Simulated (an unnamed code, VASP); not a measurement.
## Two plane-wave programs on Hf3C4

INCAR

```
PREC = Accurate
ENCUT = 600
EDIFF = 1E-7
ISMEAR = 0
SIGMA = 0.1
LREAL = F
LASPH = T
NELM = 80
ALGO = Normal
ISIF = 3
LWAVE = F
LCHARG = F
GGA = PE
IBRION = 2
NSW = 90
EDIFFG = -0.04
```

File KPOINTS:

```
regular mesh
0
Gamma
  6 6 4
```

Contents of POSCAR:

```
Hf3C4
1.0
    3.8369168300      0.0000000000      0.0000000000
   -1.9184584100      3.3228674500      0.0000000000
    0.0000000000      0.0000000000      7.0288870300
Hf C
3 4
Direct
    0.0000000000      0.0000000000      0.0000000000
    0.6666666700      0.3333333300      0.0000000000
    0.3333333300      0.6666666700      0.0000000000
    0.0000000000      0.0000000000      0.6816656000
    0.0000000000      0.0000000000      0.3183344000
    0.3333333300      0.6666666700      0.5000000000
    0.6666666700      0.3333333300      0.5000000000
```

Input for the unnamed code:

```yaml
crystal:
  lattice:
    - [3.83691683, 0.0, 0.0]
    - [-1.91845841, 3.32286745, 0.0]
    - [0.0, 0.0, 7.02888703]
  atoms:
    - { symbol: Hf, position: [0.0, 0.0, 0.0] }
    - { symbol: Hf, position: [0.66666667, 0.33333333, 0.0] }
    - { symbol: Hf, position: [0.33333333, 0.66666667, 0.0] }
    - { symbol: C, position: [0.0, 0.0, 0.6816656] }
    - { symbol: C, position: [0.0, 0.0, 0.3183344] }
    - { symbol: C, position: [0.33333333, 0.66666667, 0.5] }
    - { symbol: C, position: [0.66666667, 0.33333333, 0.5] }
basis:
  ecutwfc: 420
kpoints:
  mp_grid: { grid: [6, 6, 4] }
hamiltonian:
  xc: pbe
scf:
  occupations: { method: gaussian, width: 0.1 }
  lower_state_search: "off"
output:
  forces: true
  stress: true
  eigenvalues: true
relax:
  adjacent_minimum: "off"
  f_tol: 0.04
  max_steps: 70
  cell: { stress_tol: 0.4 }
```

Alike in both runs: task relaxation of cell and atoms; functional PBE; k mesh 6 × 6 × 4; occupations gaussian, width 0.1 eV; no spin polarisation.

```csv
,VASP,unnamed code
version,VASP 6.6.1,unnamed code
potentials or method,"VASP PAW PBE potentials, release 64 (Hf_pv, C), cutoff 600 eV","scalar-relativistic, plane waves, PAW"
valence electrons in the cell,46,94
```

The unnamed code gave:

```
gap on the k mesh at the Fermi level, each at its own relaxed structure (eV) : none
relaxed volume (Å³/atom)                                                     : 18.27
relaxed cell length with the largest relative difference (Å)                 : 5.302
```

**Question.** Which values does VASP return?

**Answer.** gap on the k mesh at the Fermi level, each at its own relaxed structure (eV): none; relaxed volume (Å³/atom): 17.82; relaxed cell length with the largest relative difference (Å): 5.234.

A gap of «none» marks a metal or a gap that the smearing closes. VASP's potentials hold 46 valence electrons a cell and the unnamed code's 94, so a difference there can come from the potentials and not from the codes.

Spin-orbit coupling is off throughout. Noted on VASP's run: the volume moved by over 15 %.

How long it took:

- unnamed code: 168 s of wall time on 1 thread of an Arm Neoverse V2, started by `dft run input.yaml --threads 1 --pin off --max-ram 2560MiB --backend cpu --events-out ev --progress --plain --runs-dir out`.

Each run was timed once on a host shared with other jobs, which can slow it. The unnamed code's time covers its whole relaxation, of 16 steps. The unnamed code was a development build.
